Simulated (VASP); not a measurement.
# TlO4 (P1) in VASP: single point with PBE

Aim: the single point of TlO4 with PBE.

Program: VASP 6.6.1. These are calculated values, not measurements. Logs are shortened: lines on timing, memory, paths and dates and some standing lists are left out, and cuts for length are marked.

**1. The cell of the first run**

The typed cell holds 5 atoms: a = 5.288 Å, b = 5.302 Å, c = 5.281 Å, α = 60.15°, β = 59.85°, γ = 60.27°.

**2. Single point, PBE**

INCAR

```
SYSTEM = TlO4
PREC = Accurate ; ENCUT = 520
EDIFF = 1E-6 ; ISMEAR = -1
SIGMA = 0.1 ; LREAL = .FALSE.
LASPH = .TRUE. ; NELM = 120
ALGO = Normal ; ISIF = 2
LWAVE = .FALSE. ; LCHARG = .FALSE.
GGA = PE ; NBANDS = 26
GGA_COMPAT = .FALSE.
```

KPOINTS

```
regular mesh
0
G
  4 3 4
  0 0 0
```

POSCAR

```
TlO4
1.0
   -0.0021670000      3.7470720000      3.7308560000
    3.7514870000     -0.0184130000      3.7471020000
    3.7283110000      3.7401420000      0.0047630000
Tl O
1 4
Direct
    0.4824581220      0.5170269787      0.4808723032
    0.1169494709      0.1126437788      0.1219055379
    0.6289855806      0.1395968045      0.1574443265
    0.1336280406      0.1341489614      0.5979805567
    0.1481457256      0.5712978128      0.1730954617
```

Potentials or basis: VASP PAW PBE potentials, release 64 (Tl_d, O).

Run with:

```
$ cat potpaw_PBE.64/Tl_d/POTCAR potpaw_PBE.64/O/POTCAR > POTCAR
$ mpirun -np 1 vasp_std > vasp.out
```

OUTCAR:

```text
SYSTEM = TlO4
   PREC = Accurate
   ENCUT = 520
   EDIFF = 1E-6
   ISMEAR = -1
   LREAL = .FALSE.
   LASPH = .TRUE.
   NELM = 120
   ISIF = 2
   GGA = PE

 ion  position               nearest neighbor table
   1  0.482  0.517  0.481-   5 2.79   3 2.84   2 3.00   4 3.04
   2  0.117  0.113  0.122-   1 3.00
   3  0.629  0.140  0.157-   1 2.84
   4  0.134  0.134  0.598-   1 3.04
   5  0.148  0.571  0.173-   1 2.79

  LATTYP: Found a triclinic cell.
 ALAT       =     5.2810025354
 B/A-ratio  =     0.9984084175
 C/A-ratio  =     1.0040396635
 COS(alpha) =     0.0011774043
 COS(beta)  =     0.4976739052
 COS(gamma) =     0.4979319337

  Lattice vectors:

 A1 = (  -3.7283110000,  -3.7401420000,  -0.0047630000)
 A2 = (  -3.7304780000,   0.0069300000,   3.7260930000)
 A3 = (  -3.7514870000,   0.0184130000,  -3.7471020000)

Analysis of symmetry for initial positions (statically):
=====================================================================
 Subroutine PRICEL returns:
 Original cell was already a primitive cell.

 Routine SETGRP: Setting up the symmetry group for a
 triclinic supercell.

 Subroutine GETGRP returns: Found  1 space group operations
 (whereof  1 operations were pure point group operations)
 out of a pool of  2 trial point group operations.

The static configuration has the point symmetry C_1 .

Analysis of symmetry for dynamics (positions and initial velocities):
=====================================================================
 Subroutine PRICEL returns:
 Original cell was already a primitive cell.

 Routine SETGRP: Setting up the symmetry group for a
 triclinic supercell.

 Subroutine GETGRP returns: Found  1 space group operations
 (whereof  1 operations were pure point group operations)
 out of a pool of  2 trial point group operations.

The dynamic configuration has the point symmetry C_1 .

 Subroutine INISYM returns: Found  1 space group operations
 (whereof  1 operations are pure point group operations),
 and found     1 'primitive' translations

----------------------------------------------------------------------------------------

                                     Primitive cell

  volume of cell :     104.9155

[... 91 lines left out ...]
   LASPH  =      T    aspherical Exc in radial PAW
   ENCUT  =  520.0 eV  38.22 Ry    6.18 a.u.   9.83  9.86  9.82*2*pi/ulx,y,z
   NELM   =    120;   NELMIN=  2; NELMDL= -5     # of ELM steps
   EDIFF  = 0.1E-05   stopping-criterion for ELM
   LREAL  =      F    real-space projection
   EDIFFG = 0.1E-04   stopping-criterion for IOM
   NSW    =      0    number of steps for IOM
   IBRION =     -1    ionic relax: 0-MD 1-quasi-New 2-CG
   NFREE  =      0    steps in history (QN), initial steepest desc. (CG)
   ISIF   =      2    stress and relaxation
   ISYM   =      2    0-nonsym 1-usesym 2-fastsym
   POTIM  = 0.5000    time-step for ionic-motion
   TEBEG  =    0.0;   TEEND  =   0.0 temperature during run
   PSTRESS=    0.0 pullay stress
   NELECT =      37.0000    total number of electrons
   NUPDOWN=      -1.0000    fix difference up-down
   EMIN   =  10.00;   EMAX   =-10.00  energy-range for DOS
   EFERMI =   0.00;   METHOD = LEGACY
   ISMEAR =    -1;   SIGMA  =   0.10  broadening in eV -4-tet -1-fermi 0-gaus
   EFERMI_NEDOS =   21; number of points for ismear=-14 and -15
   IALGO  =     38    algorithm
   IMIX   =      4    mixing-type and parameters
     AMIX     =   0.40;   BMIX     =  1.00
     AMIX_MAG =   1.60;   BMIX_MAG =  1.00
  volume/ion in A,a.u.               =      20.98       141.60
  Fermi-wavevector in a.u.,A,eV,Ry     =   1.156633  2.185719 18.201870  1.337800
  Thomas-Fermi vector in A             =   2.293251
   LORBIT       =      0    0 simple, 1 ext, 2 COOP (PROOUT), +10 PAW based schemes
   GGA     = PE    functional components
   LHFCALC =     F    Hartree Fock is set to
   AEXX    =    0.0000 exact exchange contribution
   IVDW    =     0    specifies the selected vdW correction
   LEPSILON=     F    determine dielectric tensor
   LRPA    =     F    only Hartree local field effects (RPA)
 non-spin polarized calculation
  energy-cutoff  :      520.00
  volume of cell :      104.92
 maximum number of plane-waves:      2838
   NGX = 19   NGY = 19   NGZ = 19

 number of electron      36.9999997 magnetization

 Free energy of the ion-electron system (eV)
  ---------------------------------------------------
  ext. energy  EPLUGINS =         0.00000000
  ---------------------------------------------------
  free energy    TOTEN  =       -13.62612858 eV

  energy without entropy =      -13.28965395  energy(sigma->0) =      -13.45789126

 E-fermi :  -1.6801     XC(G=0):  -8.0664

 val. band max:       -1.6835660490   @ k =  -0.2500  -0.0000   0.2500
 cond. band min:      -1.6791519954   @ k =   0.5000  -0.3333   0.2500
 fundamental gap:      0.0044140536
 Fermi energy:        -1.6801162252

 k-point     1 :       0.0000    0.0000    0.0000
  band No.  band energies     occupation
      1     -18.4875      2.00000
      2     -17.2497      2.00000
      3     -17.1165      2.00000
      4     -17.0652      2.00000
      5     -10.7640      2.00000
      6     -10.7586      2.00000
[... 685 lines left out ...]
     25       5.3742      0.00000
     26       9.0150      0.00000

 [... further k-points ...]

------------------------ aborting loop because EDIFF is reached ----------------------------------------

  FORCE on cell =-STRESS in cart. coord.  units (eV):
  Direction    XX          YY          ZZ          XY          YZ          ZX
  --------------------------------------------------------------------------------------
  -------------------------------------------------------------------------------------
  Total       -7.1353953     -8.3398318     -8.1179987      0.0017713     -0.0697826      0.0460531
  in kB     -108.9655091   -127.3586086   -123.9709681      0.0270491     -1.0656592      0.7032824
  external PRESSURE =    -120.0983619 kB  Pullay stress =       0.0000000 kB

 VOLUME and BASIS-vectors are now :
 -----------------------------------------------------------------------------
  energy-cutoff  :      520.00
  volume of cell :      104.92
      direct lattice vectors                 reciprocal lattice vectors
    -0.002167000  3.747072000  3.730856000    -0.133581635  0.132987938  0.134391451
     3.751487000 -0.018413000  3.747102000     0.132831532 -0.132581025  0.133234435
     3.728311000  3.740142000  0.004763000     0.134483084  0.133482474 -0.133984538

 POSITION                                       TOTAL-FORCE (eV/Angst)
 -----------------------------------------------------------------------------------
      3.73142      3.59682      3.73962        -0.106203     -0.231322     -0.064095
      0.87683      0.89209      0.85899        -0.080200     -0.571554     -0.606281
      1.10933      2.94315      2.87049         0.718406      0.345342      0.380809
      2.73243      2.73478      1.00406        -0.300250     -0.750545      1.049444
      2.78825      1.19200      2.69425        -0.231753      1.208079     -0.759877
 -----------------------------------------------------------------------------------
    total drift:                               -0.000055      0.000246     -0.000652

  FREE ENERGIE OF THE ION-ELECTRON SYSTEM (eV)
  ---------------------------------------------------
  free  energy   TOTEN  =       -13.6261285801 eV

  energy  without entropy=      -13.2896539473  energy(sigma->0) =      -13.45789126
```

stdout:

```text
POSCAR found type information on POSCAR TlO
 POSCAR found :  2 types and       5 ions
 scaLAPACK will be used
 LDA part: xc-table for (Slater+PW92), standard interpolation
 POSCAR, INCAR and KPOINTS ok, starting setup
 FFT: planning ... GRIDC
 FFT: planning ... GRID_SOFT
 FFT: planning ... GRID
 WAVECAR not read
 entering main loop
```

It took 99 s on 1 thread of Intel Xeon 8481C, shared host; peak memory 0.27 GiB.

Results:

```yaml
Free_energy: -13.6261 eV
Pressure: -12.0 GPa
Largest_force: 1.446 eV/Å
Band_gap_on_the_k_mesh: zero (an odd number of electrons rules out a gap without spin polarisation)
```

Forces in eV/Å, atoms in the order of the input:
```
Tl  -0.106 -0.231 -0.064
O   -0.080 -0.572 -0.606
O    0.718  0.345  0.381
O   -0.300 -0.751  1.049
O   -0.232  1.208 -0.760
```

Caveat: the k points lie up to 0.48 Å⁻¹ apart, too coarse for converged energies and pressures of a metal; spin-orbit coupling is left out, which moves the levels of the heavy elements; an odd number of electrons without spin polarisation forces a metal; a magnetic or distorted state may lie lower.
